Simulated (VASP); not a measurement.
A run of VASP 6.6.1 is set up as follows.

Contents of INCAR:

```
  PREC = Accurate
  ENCUT = 520
  EDIFF = 1E-6
  ISMEAR = -1
  SIGMA = 0.01
  LREAL = Auto
  LASPH = True
  NELM = 100
  ALGO = Normal
  ISIF = 2
  LWAVE = False
  LCHARG = True
  GGA = PE
  LELF = True
  LVHAR = True
  NELECT = 122.0
  NBANDS = 80
```

File KPOINTS:

```
regular mesh
0
Gamma
  4 4 4
```

Contents of POSCAR:

```
HC8O15
1.0
    0.0000000000      4.7747562400      6.5871749100
    0.0000000000     -4.7747562400      6.5871749100
    5.2718224600      0.0000000000     -6.5871749100
C H O
8 1 15
Direct
   -0.0142268618     -0.0176624969     -0.0203805540
    0.5061536922      0.5027180571      0.0203805540
    0.5176307061     -0.0213174422      0.5000000000
    0.0025269299      0.4910173036      0.5000000000
    0.4619747744      0.5578164506      0.5000000000
    0.0336861848     -0.0234837531      0.5000000000
   -0.0209828253      0.4875457707     -0.0354151413
    0.5144323161      0.0229609120      0.0354151413
    0.5327069482      0.8363442949      0.5000000000
    0.0547948612      0.3399396842      0.5000000000
    0.0755848327      0.8727222997      0.0467612965
    0.5288235362      0.3259610032     -0.0467612965
    0.4982087621      0.1206076469      0.5000000000
    0.9494836878      0.6423223282      0.5000000000
    0.8946362058      0.0917331051     -0.0889605376
    0.4835967434      0.6806936427      0.0889605376
    0.3505698363      0.4971897615      0.5000000000
    0.8838741506      0.0397385019      0.5000000000
    0.8074694306      0.5125452463     -0.0831749640
    0.3906443946      0.0957202103      0.0831749640
    0.5757651463      0.6191570021      0.5000000000
    0.1841833614      0.9122363050      0.5000000000
    0.1508656537      0.4633811435      0.0132681208
    0.6375975329      0.9501130227     -0.0132681208
```

Potentials or basis: VASP PAW PBE potentials, release 64 (C, H, O).

The run is started by

```console
$ cat potpaw_PBE.64/C/POTCAR potpaw_PBE.64/H/POTCAR potpaw_PBE.64/O/POTCAR > POTCAR
$ mpirun -np 1 vasp_std > vasp.out
```

Q: Estimate the largest force.

A: 1.124 eV/Å.

Forces in eV/Å, atoms in the order of the input:
```
C   -0.007 -0.033  0.022
C    0.007 -0.033  0.022
C    0.000  0.790 -0.799
C    0.000 -0.013  0.014
C    0.000  0.044  0.149
C    0.000  0.032  0.028
C   -0.005 -0.008 -0.008
C    0.005 -0.008 -0.008
H    0.000 -0.017  0.019
O    0.000  0.523 -0.354
O    0.193  0.526 -0.314
O   -0.193  0.526 -0.314
O    0.000 -0.760  0.788
O    0.000 -0.510  0.340
O   -0.193 -0.497  0.293
O    0.193 -0.497  0.293
O    0.000 -0.152 -0.687
O    0.000 -0.565 -0.318
O   -0.134 -0.502 -0.344
O    0.134 -0.502 -0.344
O    0.000  0.101  0.530
O    0.000  0.533  0.289
O    0.140  0.510  0.353
O   -0.140  0.510  0.353
```

Caveat: the cell carries a net charge on a neutralising background, which shifts energy and pressure.

Cost: the PBE single point behind this (24 atoms in its input) needed 24 min of wall time on one MPI rank of Intel Xeon Platinum 8259CL (Skylake/Cascade Lake). The host was shared with other jobs, which can slow a run.
